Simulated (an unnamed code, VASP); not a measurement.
# One calculation of RbCd, two programs

```xyz
2
Lattice="4.5497 0.0000 0.0000 0.0000 4.5497 0.0000 0.0000 0.0000 4.5497" Properties=species:S:1:pos:R:3 pbc="T T T"
Rb    2.2748    2.2748    2.2748
Cd    0.0000    0.0000    0.0000
```

Change from the starting cell: species swapped into the TmRh type (Pm-3m, No. 221).

Alike in both runs: functional PBE; k mesh 12 × 12 × 12; occupations gaussian, width 0.1 eV; no spin polarisation.

The unnamed code relaxed the structure, and its values are those at the end. VASP's run is a single point on that final structure, the one shown.

```csv
,VASP,unnamed code
version,VASP 6.6.1,unnamed code
potentials or method,"VASP PAW PBE potentials, release 64 (Rb_sv, Cd)","scalar-relativistic, plane waves, PAW"
plane-wave cutoff (eV),520,420
valence electrons in the cell,21,29
```

|  | VASP | unnamed code | unnamed code less VASP |
| --- | --- | --- | --- |
| gap on the k mesh at the Fermi level (eV) | none | none | - |
| pressure (GPa) | 0.1 | 0.0 | -0.01 |

A gap of «none» marks a metal or a gap that the smearing closes. VASP's potentials hold 21 valence electrons a cell and the unnamed code's 29, so a difference there can come from the potentials and not from the codes.

Run times:

- unnamed code: 24 s of wall time on 1 thread of an Arm Neoverse V2, started by `dft run input.yaml --threads 1 --pin off --max-ram 2048MiB --backend cpu --events-out ev --progress --plain --runs-dir out`.

Each time is that of a single run on a shared host, so it is rough. The unnamed code's time covers its whole relaxation, of 4 steps. The unnamed code was a development build. These times show the scale of the cost.
